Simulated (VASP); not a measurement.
# MnHg (P4/mmm) in VASP: further runs

MnHg is run at these levels: PBE, r2SCAN; tasks: single point.

Everything below comes from runs of VASP 6.6.1. Logs are shortened: lines on timing, memory, paths and dates and some standing lists are left out, and cuts for length are marked.

## 1. The cell of the first run

It takes space group P4/mmm (No. 123, tetragonal). Conventional cell: a = 3.288 Å, b = 3.288 Å, c = 3.313 Å, α = 90.00°, β = 90.00°, γ = 90.00°. Within 3.8 Å of Mn (site symmetry 4/mmm) lie 8 Hg at 2.85 Å and 6 Mn at 3.29 to 3.31 Å. Hg (site symmetry 4/mmm) has 8 Mn at 2.85 Å and 6 Hg at 3.29 to 3.31 Å within 3.8 Å.

## 2. Single point, PBE

Contents of INCAR:

```
ALGO = Normal
EDIFF = 1E-7
ENCUT = 520
GGA = PE
ISIF = 2
ISMEAR = -1
LASPH = T
LCHARG = T
LELF = T
LREAL = F
LVHAR = T
LWAVE = F
NBANDS = 33
NELM = 80
PREC = Accurate
SIGMA = 0.05
```

Contents of KPOINTS:

```
k-points
0
Gamma
  4 8 8
```

Contents of POSCAR:

```
MnHg
1.0
    6.5760000000      0.0000000000      0.0000000000
    0.0000000000      3.2880000000      0.0000000000
    0.0000000000      0.0000000000      3.3130000000
Mn Hg
2 2
Direct
    0.2500000000      0.5000000000      0.5000000000
    0.7500000000      0.5000000000      0.5000000000
    0.0000000000      0.0000000000      0.0000000000
    0.5000000000      0.0000000000      0.0000000000
```

Potentials or basis: VASP PAW PBE potentials, release 64 (Mn_pv, Hg).

Command:

```console
> cat potpaw_PBE.64/Mn_pv/POTCAR potpaw_PBE.64/Hg/POTCAR > POTCAR
> mpirun -np 1 vasp_std > vasp.out
```

OUTCAR:

```text
EDIFF = 1E-7
   ENCUT = 520
   GGA = PE
   ISIF = 2
   ISMEAR = -1
   LASPH = T
   LREAL = F
   NELM = 80
   PREC = Accurate

 ion  position               nearest neighbor table
   1  0.250  0.500  0.500-   3 2.85   4 2.85   3 2.85   4 2.85   3 2.85   4 2.85   3 2.85   4 2.85

   2  0.750  0.500  0.500-   3 2.85   4 2.85   3 2.85   4 2.85   3 2.85   4 2.85   3 2.85   4 2.85

   3  0.000  0.000  0.000-   1 2.85   2 2.85   1 2.85   2 2.85   1 2.85   2 2.85   1 2.85   2 2.85
                             4 3.29   4 3.29
   4  0.500  0.000  0.000-   1 2.85   2 2.85   1 2.85   2 2.85   1 2.85   2 2.85   1 2.85   2 2.85
                             3 3.29   3 3.29

  LATTYP: Found a simple orthorhombic cell.
 ALAT       =     3.2880000000
 B/A-ratio  =     1.0076034063
 C/A-ratio  =     2.0000000000

  Lattice vectors:

 A1 = (   0.0000000000,   3.2880000000,   0.0000000000)
 A2 = (   0.0000000000,   0.0000000000,   3.3130000000)
 A3 = (   6.5760000000,   0.0000000000,   0.0000000000)

Analysis of symmetry for initial positions (statically):
=====================================================================
 Subroutine PRICEL returns following result:

  LATTYP: Found a simple tetragonal cell.
 ALAT       =     3.2880000000
 C/A-ratio  =     1.0076034063

  Lattice vectors:

 A1 = (   3.2880000000,   0.0000000000,   0.0000000000)
 A2 = (   0.0000000000,   3.2880000000,   0.0000000000)
 A3 = (   0.0000000000,   0.0000000000,   3.3130000000)

   2 primitive cells build up your supercell.

 Routine SETGRP: Setting up the symmetry group for a
 simple orthorhombic supercell.

 Subroutine GETGRP returns: Found  8 space group operations
 (whereof  8 operations were pure point group operations)
 out of a pool of  8 trial point group operations.

The static configuration has the point symmetry D_2h.

Analysis of symmetry for dynamics (positions and initial velocities):
=====================================================================
 Subroutine PRICEL returns following result:

  LATTYP: Found a simple tetragonal cell.
 ALAT       =     3.2880000000
 C/A-ratio  =     1.0076034063

  Lattice vectors:

 A1 = (   3.2880000000,   0.0000000000,   0.0000000000)
 A2 = (   0.0000000000,   3.2880000000,   0.0000000000)
 A3 = (   0.0000000000,   0.0000000000,   3.3130000000)

   2 primitive cells build up your supercell.

 Routine SETGRP: Setting up the symmetry group for a
 simple orthorhombic supercell.

 Subroutine GETGRP returns: Found  8 space group operations
 (whereof  8 operations were pure point group operations)
 out of a pool of  8 trial point group operations.

The dynamic configuration has the point symmetry D_2h.

 Subroutine INISYM returns: Found  8 space group operations
 (whereof  8 operations are pure point group operations),
 and found     2 'primitive' translations

----------------------------------------------------------------------------------------

                                     Primitive cell

  volume of cell :      35.8167

  direct lattice vectors                    reciprocal lattice vectors
     3.288000000  0.000000000  0.000000000     0.304136253  0.000000000  0.000000000
     0.000000000  3.288000000  0.000000000     0.000000000  0.304136253  0.000000000
     0.000000000  0.000000000  3.313000000     0.000000000  0.000000000  0.301841232

  length of vectors
     3.288000000  3.288000000  3.313000000     0.304136253  0.304136253  0.301841232

  position of ions in fractional coordinates (direct lattice)
     0.500000000  0.500000000  0.500000000
     0.000000000  0.000000000  0.000000000

  ion indices of the primitive-cell ions
   primitive index   ion index
                 1           1
                 2           3

----------------------------------------------------------------------------------------

 KPOINTS: k-points

Automatic generation of k-mesh.
 Grid dimensions read from file:
 generate k-points for:    4    8    8

 Generating k-lattice:

  Cartesian coordinates                     Fractional coordinates (reciprocal lattice)
     0.038017032  0.000000000  0.000000000     0.250000000  0.000000000  0.000000000
     0.000000000  0.038017032  0.000000000     0.000000000  0.125000000  0.000000000
     0.000000000  0.000000000  0.037730154     0.000000000  0.000000000  0.125000000

  Length of vectors
     0.038017032  0.038017032  0.037730154

  Shift w.r.t. Gamma in fractional coordinates (k-lattice)
     0.000000000  0.000000000  0.000000000

 Subroutine IBZKPT returns following result:
 ===========================================

 Found     75 irreducible k-points:

 Following reciprocal coordinates:
            Coordinates               Weight
  0.000000  0.000000  0.000000      1.000000
  0.250000  0.000000  0.000000      2.000000
  0.500000  0.000000  0.000000      1.000000
  0.000000  0.125000  0.000000      2.000000
  0.250000  0.125000  0.000000      4.000000
  0.500000  0.125000  0.000000      2.000000
[... 16 lines left out ...]
  0.250000  0.250000  0.125000      8.000000
  0.500000  0.250000  0.125000      4.000000
 [... further k-points ...]
   k-points           NKPTS =     75   k-points in BZ     NKDIM =     75   number of bands    NBANDS=     33
   number of dos      NEDOS =    301   number of ions     NIONS =      4
   total plane-waves  NPLWV =  33600
   dimension x,y,z NGX =    50 NGY =   24 NGZ =   28
   dimension x,y,z NGXF=   100 NGYF=   48 NGZF=   56
   ions per type =               2   2
   NGX,Y,Z   is equivalent  to a cutoff of  12.64, 12.13, 14.05 a.u.
   NGXF,Y,Z  is equivalent  to a cutoff of  25.28, 24.27, 28.10 a.u.
 SYSTEM =  unknown system
   PREC   = accura    normal or accurate (medium, high low for compatibility)
   ISTART =      0    job   : 0-new  1-cont  2-samecut
   ICHARG =      2    charge: 1-file 2-atom 10-const
   ISPIN  =      1    spin polarized calculation?
   LNONCOLLINEAR =      F non collinear calculations
   LSORBIT =      F    spin-orbit coupling
   LASPH  =      T    aspherical Exc in radial PAW
   ENCUT  =  520.0 eV  38.22 Ry    6.18 a.u.  12.23  6.11  6.16*2*pi/ulx,y,z
   NELM   =     80;   NELMIN=  2; NELMDL= -5     # of ELM steps
   EDIFF  = 0.1E-06   stopping-criterion for ELM
   LREAL  =      F    real-space projection
   EDIFFG = 0.1E-05   stopping-criterion for IOM
   NSW    =      0    number of steps for IOM
   IBRION =     -1    ionic relax: 0-MD 1-quasi-New 2-CG
   NFREE  =      0    steps in history (QN), initial steepest desc. (CG)
   ISIF   =      2    stress and relaxation
   ISYM   =      2    0-nonsym 1-usesym 2-fastsym
   POTIM  = 0.5000    time-step for ionic-motion
   TEBEG  =    0.0;   TEEND  =   0.0 temperature during run
   PSTRESS=    0.0 pullay stress
   NELECT =      50.0000    total number of electrons
   NUPDOWN=      -1.0000    fix difference up-down
   EMIN   =  10.00;   EMAX   =-10.00  energy-range for DOS
   EFERMI =   0.00;   METHOD = LEGACY
   ISMEAR =    -1;   SIGMA  =   0.05  broadening in eV -4-tet -1-fermi 0-gaus
   EFERMI_NEDOS =   21; number of points for ismear=-14 and -15
   IALGO  =     38    algorithm
   IMIX   =      4    mixing-type and parameters
     AMIX     =   0.40;   BMIX     =  1.00
     AMIX_MAG =   1.60;   BMIX_MAG =  1.00
  volume/ion in A,a.u.               =      17.91       120.85
  Fermi-wavevector in a.u.,A,eV,Ry     =   1.452200  2.744260 28.693127  2.108885
  Thomas-Fermi vector in A             =   2.569610
   LORBIT       =      0    0 simple, 1 ext, 2 COOP (PROOUT), +10 PAW based schemes
   GGA     = PE    functional components
   LHFCALC =     F    Hartree Fock is set to
   AEXX    =    0.0000 exact exchange contribution
   IVDW    =     0    specifies the selected vdW correction
   LEPSILON=     F    determine dielectric tensor
   LRPA    =     F    only Hartree local field effects (RPA)
 non-spin polarized calculation
  energy-cutoff  :      520.00
  volume of cell :       71.63
 maximum number of plane-waves:      1952
 NGX is ok and might be reduce to    50
   NGX = 25   NGY = 13   NGZ = 13

 number of electron      50.0000001 magnetization

 Free energy of the ion-electron system (eV)
  ---------------------------------------------------
  ext. energy  EPLUGINS =         0.00000000
  ---------------------------------------------------
  free energy    TOTEN  =       -14.20331235 eV

  energy without entropy =      -14.11990028  energy(sigma->0) =      -14.16160631

 E-fermi :   4.9104     XC(G=0): -11.8235

 val. band max:        4.9078895774   @ k =   0.0000   0.1250   0.1250
 cond. band min:       4.9661585335   @ k =   0.5000   0.2500   0.1250
 fundamental gap:      0.0582689561
 Fermi energy:         4.9104011375

 k-point     1 :       0.0000    0.0000    0.0000
  band No.  band energies     occupation
      1     -42.7552      2.00000
      2     -42.7364      2.00000
      3     -42.7354      2.00000
      4     -42.7354      2.00000
      5     -42.7352      2.00000
      6     -42.7342      2.00000
[... 25 lines left out ...]
     32      10.8426      0.00000
     33      14.9102      0.00000

 k-point     2 :       0.2500    0.0000    0.0000
  band No.  band energies     occupation
      1     -42.7523      2.00000
      2     -42.7383      2.00000
      3     -42.7363      2.00000
      4     -42.7354      2.00000
      5     -42.7352      2.00000
      6     -42.7343      2.00000
[... 25 lines left out ...]
     32      11.3409      0.00000
     33      14.2881      0.00000

 k-point     3 :       0.5000    0.0000    0.0000
  band No.  band energies     occupation
      1     -42.7453      2.00000
      2     -42.7453      2.00000
      3     -42.7358      2.00000
      4     -42.7358      2.00000
      5     -42.7348      2.00000
      6     -42.7348      2.00000
[... 25 lines left out ...]
     32      12.4568      0.00000
     33      12.6565      0.00000

 k-point     4 :       0.0000    0.1250    0.0000
  band No.  band energies     occupation
      1     -42.7549      2.00000
      2     -42.7383      2.00000
      3     -42.7369      2.00000
      4     -42.7363      2.00000
      5     -42.7352      2.00000
      6     -42.7349      2.00000
[... 25 lines left out ...]
     32      11.3409      0.00000
     33      13.3202      0.00000

 k-point     5 :       0.2500    0.1250    0.0000
  band No.  band energies     occupation
      1     -42.7520      2.00000
      2     -42.7382      2.00000
      3     -42.7380      2.00000
      4     -42.7371      2.00000
      5     -42.7361      2.00000
      6     -42.7351      2.00000
[... 604 lines left out ...]
 k-point    22 :       0.0000    0.2500    0.1250
  band No.  band energies     occupation
      1     -42.7538      2.00000
      2     -42.7451      2.00000
      3     -42.7433      2.00000
      4     -42.7384      2.00000
      5     -42.7369      2.00000
      6     -42.7346      2.00000
[... 25 lines left out ...]
     32      10.5840      0.00000
     33      12.2986      0.00000

 k-point    23 :       0.2500    0.2500    0.1250
  band No.  band energies     occupation
      1     -42.7510      2.00000
      2     -42.7448      2.00000
      3     -42.7436      2.00000
      4     -42.7382      2.00000
      5     -42.7374      2.00000
      6     -42.7371      2.00000
[... 25 lines left out ...]
     32      10.6548      0.00000
     33      11.2821      0.00000

 k-point    24 :       0.5000    0.2500    0.1250
  band No.  band energies     occupation
      1     -42.7444      2.00000
      2     -42.7444      2.00000
      3     -42.7440      2.00000
      4     -42.7440      2.00000
      5     -42.7376      2.00000
      6     -42.7376      2.00000
[... 25 lines left out ...]
     32       8.5983      0.00000
     33      11.7263      0.00000

 [... further k-points ...]

------------------------ aborting loop because EDIFF is reached ----------------------------------------

  FORCE on cell =-STRESS in cart. coord.  units (eV):
  Direction    XX          YY          ZZ          XY          YZ          ZX
  --------------------------------------------------------------------------------------
  -------------------------------------------------------------------------------------
  Total       -5.9432011     -5.9487943     -5.9773456      0.0000000     -0.0000000      0.0000000
  in kB     -132.9278441   -133.0529431   -133.6915322      0.0000000     -0.0000000      0.0000000
  external PRESSURE =    -133.2241065 kB  Pullay stress =       0.0000000 kB

 VOLUME and BASIS-vectors are now :
 -----------------------------------------------------------------------------
  energy-cutoff  :      520.00
  volume of cell :       71.63
      direct lattice vectors                 reciprocal lattice vectors
     6.576000000  0.000000000  0.000000000     0.152068127  0.000000000  0.000000000
     0.000000000  3.288000000  0.000000000     0.000000000  0.304136253  0.000000000
     0.000000000  0.000000000  3.313000000     0.000000000  0.000000000  0.301841232

 POSITION                                       TOTAL-FORCE (eV/Angst)
 -----------------------------------------------------------------------------------
      1.64400      1.64400      1.65650         0.000000      0.000000      0.000000
      4.93200      1.64400      1.65650         0.000000      0.000000      0.000000
      0.00000      0.00000      0.00000         0.000000      0.000000      0.000000
      3.28800      0.00000      0.00000         0.000000      0.000000     -0.000000
 -----------------------------------------------------------------------------------
    total drift:                                0.000000      0.000000     -0.000000

  FREE ENERGIE OF THE ION-ELECTRON SYSTEM (eV)
  ---------------------------------------------------
  free  energy   TOTEN  =       -14.2033123467 eV

  energy  without entropy=      -14.1199002772  energy(sigma->0) =      -14.16160631
```

It took 78 s on 1 thread of Intel Xeon 6975P-C (Granite Rapids), shared host; peak memory 0.27 GiB.

Results:

```
Free energy            : -14.2033 eV
Pressure               : -13.3 GPa
Band gap on the k mesh : zero (bands 25 and 26 overlap by 0.74 eV)
```

Levels at points of the mesh, in eV from the Fermi level:
```tsv
k point	band 22	band 23	band 24	band 25	band 26	band 27	band 28	band 29
(0.00, 0.00, 0.00)	-0.71	-0.58	-0.54	0.08	0.27	0.27	0.28	0.78
(0.50, 0.00, 0.00)	-0.88	-0.21	-0.21	-0.19	-0.19	0.18	0.18	1.98
(0.00, 0.50, 0.00)	-0.81	-0.58	-0.54	-0.46	0.08	0.18	0.18	0.49
(0.50, 0.50, 0.00)	-0.67	-0.46	-0.46	-0.18	-0.18	0.13	0.13	0.78
(0.00, 0.00, 0.50)	-0.84	-0.54	-0.54	-0.49	0.09	0.18	0.19	0.47
(0.50, 0.00, 0.50)	-0.69	-0.47	-0.47	-0.16	-0.16	0.14	0.14	0.74
(0.00, 0.50, 0.50)	-0.84	-0.49	0.18	0.19	0.47	0.50	0.51	1.08
(0.50, 0.50, 0.50)	-1.61	-0.03	-0.03	0.49	0.49	2.05	2.05	2.16
```

Caveat: the cell stands under tension; spin-orbit coupling is left out, which moves the levels of the heavy elements; the run has no spin polarisation.

## 3. Single point, r2SCAN

POSCAR is that of step 2.

Contents of INCAR.step1:

```
SYSTEM = MnHg
ALGO = Normal
EDIFF = 1E-4
ENCUT = 520
GGA = PE
ISMEAR = -1
LASPH = .True.
LCHARG = .False.
LREAL = .False.
LWAVE = .True.
NBANDS = 33
NELM = 100
PREC = Accurate
SIGMA = 0.05
```

Contents of INCAR.step2:

```
SYSTEM = MnHg
ALGO = Normal
EDIFF = 1E-6
ENCUT = 520
ISIF = 2
ISMEAR = -1
ISTART = 1
LASPH = .True.
LCHARG = .True.
LELF = .True.
LMIXTAU = .True.
LREAL = .False.
LVHAR = .True.
LWAVE = .False.
METAGGA = R2SCAN
NBANDS = 33
NELM = 100
PREC = Accurate
SIGMA = 0.05
```

Contents of KPOINTS:

```
k-points
0
Gamma
  4 8 8
  0 0 0
```

Potentials or basis: VASP PAW PBE potentials, release 64 (Mn_pv, Hg).

Command:

```console
> cat potpaw_PBE.64/Mn_pv/POTCAR potpaw_PBE.64/Hg/POTCAR > POTCAR
> cp INCAR.step1 INCAR
> mpirun -np 1 vasp_std > vasp.out
> cp INCAR.step2 INCAR
> mpirun -np 1 vasp_std > vasp.out
```

It took 4 min on 1 thread of Intel Xeon 6975P-C (Granite Rapids), shared host; peak memory 0.29 GiB.

It converged, with:

| Item | Value |
| --- | --- |
| Free energy | -122.7508 eV |
| Pressure | -17.1 GPa |
| Band gap on the k mesh | zero (bands 25 and 26 overlap by 0.67 eV) |

Stress tensor (GPa, compression positive):
```
-17.13   0.00   0.00
  0.00 -17.01   0.00
  0.00   0.00 -17.04
```

Levels at points of the mesh, in eV from the Fermi level:
```tsv
k point	band 22	band 23	band 24	band 25	band 26	band 27	band 28	band 29
(0.00, 0.00, 0.00)	-0.82	-0.57	-0.54	0.11	0.30	0.30	0.31	0.75
(0.50, 0.00, 0.00)	-0.99	-0.20	-0.20	-0.17	-0.17	0.20	0.20	2.04
(0.00, 0.50, 0.00)	-0.93	-0.57	-0.55	-0.54	0.11	0.20	0.20	0.43
(0.50, 0.50, 0.00)	-0.77	-0.48	-0.48	-0.17	-0.17	0.16	0.16	0.74
(0.00, 0.00, 0.50)	-0.96	-0.58	-0.54	-0.53	0.12	0.20	0.21	0.42
(0.50, 0.00, 0.50)	-0.80	-0.49	-0.49	-0.15	-0.15	0.16	0.16	0.70
(0.00, 0.50, 0.50)	-0.96	-0.59	0.20	0.21	0.42	0.44	0.46	1.11
(0.50, 0.50, 0.50)	-1.68	-0.11	-0.11	0.43	0.43	2.11	2.11	2.20
```

Caveat: the cell stands under tension; the PAW data sets were made with another functional, which shifts forces and pressure a little; spin-orbit coupling is left out, which moves the levels of the heavy elements; the run has no spin polarisation. Spin polarisation is off, so any magnetic state and its effect on volume and gap are missing.

The gap in the log of VASP goes by the Fermi energy; the results here count the filled bands.